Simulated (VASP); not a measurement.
A run of VASP 6.6.1:

Contents of INCAR:

```
SYSTEM = SnSe2
ALGO = Normal ; EDIFF = 1E-6
ENCUT = 500 ; GGA = PE
GGA_COMPAT = .FALSE. ; ISIF = 2
ISMEAR = 0 ; IVDW = 12
LASPH = .TRUE. ; LCHARG = .FALSE.
LREAL = .FALSE. ; LWAVE = .FALSE.
NBANDS = 20 ; NELM = 120
PREC = Accurate ; SIGMA = 0.05
```

KPOINTS

```
k-points
0
G
  8 8 4
  0 0 0
```

The input POSCAR:

```
SnSe2
1.0
    3.8393021242      0.0000000000      0.0000000000
   -1.9196510621      3.3249331724      0.0000000000
    0.0000000000      0.0000000000      6.0468501552
Sn Se
1 2
Direct
    0.0000000000      0.0000000000      0.0000000000
    0.3333333333      0.6666666667      0.2638113996
    0.6666666667      0.3333333333      0.7361886004
```

Potentials or basis: VASP PAW PBE potentials, release 64 (Sn_d, Se).

Command:

```console
$ cat potpaw_PBE.64/Sn_d/POTCAR potpaw_PBE.64/Se/POTCAR > POTCAR
$ mpirun -np 1 vasp_std > vasp.out
```

Hardware: 1 thread of Intel Xeon 8481C, with other jobs on the host.

Problem. Estimate the wall time of this run.

Solution. It took 27 s on 1 thread of Intel Xeon 8481C, with other jobs on the host, peak memory 0.22 GiB. Counts: scf iterations 12, k points 35.
